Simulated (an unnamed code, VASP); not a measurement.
**As in VASP and in the unnamed code**

File INCAR:

```
SYSTEM = As
PREC = Accurate ; ENCUT = 400
EDIFF = 1E-8 ; ISMEAR = -1
SIGMA = 0.05 ; LREAL = .FALSE.
LASPH = .TRUE. ; NELM = 200
ALGO = Normal ; ISIF = 2
LWAVE = .FALSE. ; LCHARG = .FALSE.
ISPIN = 2 ; MAGMOM = 0 0
LORBIT = 11 ; GGA = PE
LEFG = .TRUE. ; NBANDS = 26
GGA_COMPAT = .FALSE.
```

File KPOINTS:

```
Automatic mesh
0
G
  10 10 10
  0 0 0
```

The input POSCAR:

```
As
1.0
    1.8797494575      1.0852738553      3.4857700000
   -1.8797494575      1.0852738553      3.4857700000
    0.0000000000     -2.1705477106      3.4857700000
As
2
Direct
    0.2275400000      0.2275400000      0.2275400000
    0.7724600000      0.7724600000      0.7724600000
```

Input for the unnamed code:

```yaml
crystal:
  lattice:
    - [1.8797494575, 1.0852738553, 3.48577]
    - [-1.8797494575, 1.0852738553, 3.48577]
    - [0.0, -2.1705477106, 3.48577]
  atoms:
    - { symbol: As, position: [0.22754, 0.22754, 0.22754] }
    - { symbol: As, position: [0.77246, 0.77246, 0.77246] }
kpoints:
  mp_grid: { grid: [10, 10, 10] }
scf:
  occupations: { method: fermi_dirac, width: 0.05 }
hamiltonian:
  xc: pbe
  pseudopotentials: { kind: paw }
output:
  forces: true
  stress: true
  eigenvalues: true
  efg: { contact_densities: true }
magnetization:
  spin_polarized: true
```

Alike in both runs: task electric field gradients; functional PBE; k mesh 10 × 10 × 10; occupations fermi-dirac, width 0.05 eV; collinear spin.

|  | VASP | unnamed code |
| --- | --- | --- |
| version | VASP 6.6.1 | unnamed code |
| potentials or method | VASP PAW PBE potentials, release 64 (As_d) | PAW with the unnamed code's default frozen-core files, scalar-relativistic |
| plane-wave cutoff (eV) | 400 | 420 |
| valence electrons in the cell | 30 | 30 |

The unnamed code gave:

- gap on the k mesh at the Fermi level (eV): none
- rms of the force components (eV/Å): 0.132

Task: Estimate VASP's values.

Result: gap on the k mesh at the Fermi level (eV): none; rms of the force components (eV/Å): 0.139.

Atom by atom the forces differ by 0.007 eV/Å (rms over components). A gap of «none» marks a metal or a gap that the smearing closes. With one functional, cell and mesh, what is left measures potentials, basis and numerics. The unnamed code's warnings: no starting moments.

How long it took:

- unnamed code: 8.1 s of wall time on 1 thread of an Intel Xeon Platinum 8175M (Skylake/Cascade Lake), started by `dft run input.yaml --threads 1 --pin off --max-ram 2048MiB --backend cpu --events-out ev --progress --plain --runs-dir out`.

Each time is that of a single run on a shared host, so it is rough. A time includes anything else that the run computed. The unnamed code was a development build.
